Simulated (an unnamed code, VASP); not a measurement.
## Ti3B in VASP and in the unnamed code

Contents of INCAR:

```
SYSTEM = Ti3B
PREC     = Accurate       ! precision mode
ENCUT    = 500            ! plane-wave cutoff, eV
EDIFF    = 1E-7           ! SCF threshold, eV
ISMEAR   = 0              ! smearing method
SIGMA    = 0.1            ! smearing width, eV
LREAL    = .FALSE.        ! projectors in reciprocal space
LASPH    = .TRUE.         ! aspherical terms in the spheres
NELM     = 120            ! most SCF steps
ALGO     = Normal         ! electronic algorithm
ISIF     = 3              ! what is computed and relaxed
LWAVE    = .FALSE.        ! write WAVECAR
LCHARG   = .FALSE.        ! write CHGCAR
GGA      = PE             ! functional
IBRION   = 2              ! ionic algorithm
NSW      = 90             ! ionic steps
EDIFFG   = -0.04          ! ionic threshold
GGA_COMPAT= .FALSE.      
NELMIN   = 4
```

KPOINTS

```
regular mesh
0
G
  6 6 6
  0 0 0
```

The input POSCAR:

```
Ti3B
1.0
    3.6432733226      0.0000000000      0.0000000000
    0.0000000000      3.6432733226      0.0000000000
    0.0000000000      0.0000000000      3.6058255579
Ti B
3 1
Direct
    0.0000000000      0.5000000000      0.5000000000
    0.5000000000      0.0000000000      0.5000000000
    0.5000000000      0.5000000000      0.0000000000
    0.0000000000      0.0000000000      0.0000000000
```

Input for the unnamed code:

```yaml
crystal:
  lattice:
    - [3.6432733226, 0.0, 0.0]
    - [0.0, 3.6432733226, 0.0]
    - [0.0, 0.0, 3.6058255579]
  atoms:
    - { symbol: Ti, position: [0.0, 0.5, 0.5] }
    - { symbol: Ti, position: [0.5, 0.0, 0.5] }
    - { symbol: Ti, position: [0.5, 0.5, 0.0] }
    - { symbol: B, position: [0.0, 0.0, 0.0] }
basis:
  ecutwfc: 420
kpoints:
  mp_grid: { grid: [6, 6, 6] }
hamiltonian:
  xc: pbe
scf:
  occupations: { method: gaussian, width: 0.1 }
  lower_state_search: "off"
output:
  forces: true
  stress: true
  eigenvalues: true
relax:
  adjacent_minimum: "off"
  f_tol: 0.04
  max_steps: 70
  cell: { stress_tol: 0.4 }
```

Alike in both runs: task relaxation of cell and atoms; functional PBE; k mesh 6 × 6 × 6; occupations gaussian, width 0.1 eV; no spin polarisation.

|  | VASP | unnamed code |
| --- | --- | --- |
| version | VASP 6.6.1 | unnamed code |
| potentials or method | VASP PAW PBE potentials, release 64 (Ti_sv, B) | scalar-relativistic, plane waves, PAW |
| plane-wave cutoff (eV) | 500 | 420 |
| valence electrons in the cell | 39 | 39 |

The unnamed code gave:

```
gap on the k mesh at the Fermi level, each at its own relaxed structure (eV)  : none
relaxed volume (Å³/atom)                                                      : 13.50
relaxed length of the cell vector where the two differ most in proportion (Å) : 3.777
```

Task: Which values does VASP return?

Result: gap on the k mesh at the Fermi level, each at its own relaxed structure (eV): none; relaxed volume (Å³/atom): 13.47; relaxed length of the cell vector where the two differ most in proportion (Å): 3.757.

A gap of «none» marks a metal or a gap that the smearing closes.

How long it took:

|  | VASP | unnamed code |
| --- | --- | --- |
| wall time | not given | 10 s |
| run on | 1 core | 1 thread |
| processor | Intel Xeon (Emerald Rapids) | Intel Xeon 6975P-C (Granite Rapids) |
| launch command | `mpirun -np 1 vasp_std > vasp.out` | `dft run input.yaml --threads 1 --pin off --max-ram 2560MiB --backend cpu --events-out ev --progress --plain --runs-dir out` |

Each time is that of a single run on a host shared with other jobs, which can slow it. The unnamed code's time covers its whole relaxation, of 6 steps. The unnamed code was a development build. These times show the scale of the cost.
